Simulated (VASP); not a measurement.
MoSe2: single point with PBE+D3(BJ)

MoSe2, a slab with vacuum:

```
Se Mo
1.0
     3.19500    0.00000    0.00000
    -1.59750    2.76695    0.00000
     0.00000    0.00000   32.68329
Se Mo
2 1
Cartesian
  0.0000 1.8446 14.6373
  0.0000 1.8446 18.0453
  0.0000 0.0000 16.3412
```

```yaml
Program: VASP 6.6.1
Task: single point
Functional: PBE
Dispersion: D3(BJ)
Potentials_or_basis: VASP PAW PBE potentials, release 64 (Se, Mo_sv)
Cutoff: 400 eV
k_mesh: 9 × 9 × 1
Occupations: gaussian, width 0.02 eV
Spin: no spin polarisation
```

```json
{
  "Largest force": "0.096 eV/Å",
  "Band gap on the k mesh": "1.52 eV (least direct gap 1.85 eV)",
  "Dispersion energy per atom": "-0.365 eV"
}
```

Forces on the atoms (eV/Å):
```
Se   0.000  0.000 -0.096
Se   0.000  0.000  0.096
Mo   0.000  0.000  0.000
```

Levels at points of the mesh, in eV from the valence-band top:
| k point | band 11 | band 12 | band 13 | band 14 | band 15 | band 16 |
| --- | --- | --- | --- | --- | --- | --- |
| (0.00, 0.00, 0.00) | -0.90 | -0.90 | -0.69 | 3.17 | 3.17 | 3.36 |

Run time: 3 min on 1 thread of Intel Xeon 8259CL, with other jobs on the host, peak memory 0.35 GiB.
